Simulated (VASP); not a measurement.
A run of VASP 6.6.1 is set up as follows.

Contents of INCAR:

```
SYSTEM = Ni3Ge
ALGO = Normal
EDIFF = 1E-6
ENCUT = 520
GGA = PS
ISIF = 2
ISMEAR = 0
LASPH = .True.
LCHARG = .True.
LELF = .True.
LREAL = .False.
LVHAR = .True.
LWAVE = .False.
NBANDS = 30
NELM = 80
PREC = Accurate
SIGMA = 0.1
```

KPOINTS

```
k-points
0
Gamma
  4 4 4
  0 0 0
```

The input POSCAR:

```
Ni3Ge
1.0
    3.4921308755      0.0330371922      0.0133476459
    0.0330371922      3.5189143404     -0.0344976617
    0.0133476459     -0.0344976617      3.5199447481
Ni Ge
3 1
Direct
    0.4739496166      0.0232595574      0.5124385135
   -0.0224428142      0.4625648026      0.4958186937
    0.4663278887      0.5002115001     -0.0363427871
   -0.0032233850      0.0275891387     -0.0046931609
```

Potentials or basis: VASP PAW PBE potentials, release 64 (Ni, Ge_d).

Launch:

```console
$ cat potpaw_PBE.64/Ni/POTCAR potpaw_PBE.64/Ge_d/POTCAR > POTCAR
$ mpirun -np 1 vasp_std > vasp.out
```

Predict the pressure.

9.6 GPa.

Estimate the band gap on the k mesh.

zero (band 22 reaches 10.45 eV, above the bottom of band 23 at 10.23 eV).

Forces on the atoms (eV/Å):
```
Ni   0.628 -2.016 -1.347
Ni  -0.523  2.253 -0.606
Ni   0.617  1.131  1.680
Ge  -0.722 -1.369  0.273
```

Caveat: the k points lie up to 0.45 Å⁻¹ apart; the PAW data sets were made with another functional, which shifts forces and pressure a little. Spin polarisation is off, so any magnetic state and its effect on volume and gap are missing.

The PBEsol single point behind this (4 atoms in its input) needed 66 s (wall time) on one MPI rank of Intel Xeon Platinum 8175M (Skylake/Cascade Lake). The host was shared, so the time is rough.
